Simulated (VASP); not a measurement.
Wanted: the native input for a VASP 6.6.1 run.

| Property | Result |
| --- | --- |
| Task | relaxation of cell and atoms |
| Functional | PBE |
| Potentials or basis | VASP PAW PBE potentials, release 64 (Li_sv, Re) |
| Cutoff | 750 eV |
| k mesh | 12 × 12 × 8 |
| Occupations | gaussian, width 0.1 eV |
| Spin | no spin polarisation |
| Dipole correction | no |
| Further INCAR settings | ALGO = Normal; EDIFF = 1e-07; IBRION = 2; EDIFFG = -0.01; NSW = 100; ISIF = 3 |

The structure of LiRe3 lies in POSCAR:

```
LiRe3
1.0
    5.3766110733      0.0000000000      0.0000000000
   -2.6883055366      4.6562817757      0.0000000000
    0.0000000000      0.0000000000      4.4572012689
Li Re
2 6
Direct
    0.3333333333      0.6666666667      0.2500000000
    0.6666666667      0.3333333333      0.7500000000
    0.8301679543      0.6603359085      0.2500000000
    0.1698320457      0.8301679543      0.7500000000
    0.3396640915      0.1698320457      0.2500000000
    0.1698320457      0.3396640915      0.7500000000
    0.8301679543      0.1698320457      0.2500000000
    0.6603359085      0.8301679543      0.7500000000
```

The input as run:

INCAR

```
PREC = Accurate
ENCUT = 750
EDIFF = 1E-7
ISMEAR = 0
SIGMA = 0.1
LREAL = False
LASPH = True
NELM = 120
ALGO = Normal
ISIF = 3
LWAVE = False
LCHARG = False
GGA = PE
IBRION = 2
NSW = 100
EDIFFG = -0.01
GGA_COMPAT = False
NELMIN = 4
```

KPOINTS

```
Automatic mesh
0
Gamma
  12 12 8
```

Potentials or basis: VASP PAW PBE potentials, release 64 (Li_sv, Re).

Run with:

```console
$ cat potpaw_PBE.64/Li_sv/POTCAR potpaw_PBE.64/Re/POTCAR > POTCAR
$ mpirun -np 1 vasp_std > vasp.out
```

Results of the run:

| Item | Value |
| --- | --- |
| Relaxed volume | 13.94 Å³/atom |
| Relaxed cell | a = 5.366 Å, b = 5.366 Å, c = 4.473 Å, α = 90.00°, β = 90.00°, γ = 120.00° |
| Space group after relaxing (to 0.1 Å) | P6_3/mmc (No. 194) |
| Energy gained by relaxing | 0.3 meV/atom |
| Ionic steps | 5 |
| Pressure after relaxing | 0.0 GPa |
| Largest force after relaxing | 0.004 eV/Å |
| Band gap on the k mesh | zero (bands 24 and 25 overlap by 1.59 eV) |

Caveat: spin-orbit coupling is left out, which moves the levels of the heavy elements.

Run time: 60 min on 1 thread of Oxide Virtual Turin-like Processor, with other jobs on the host, peak memory 0.57 GiB.
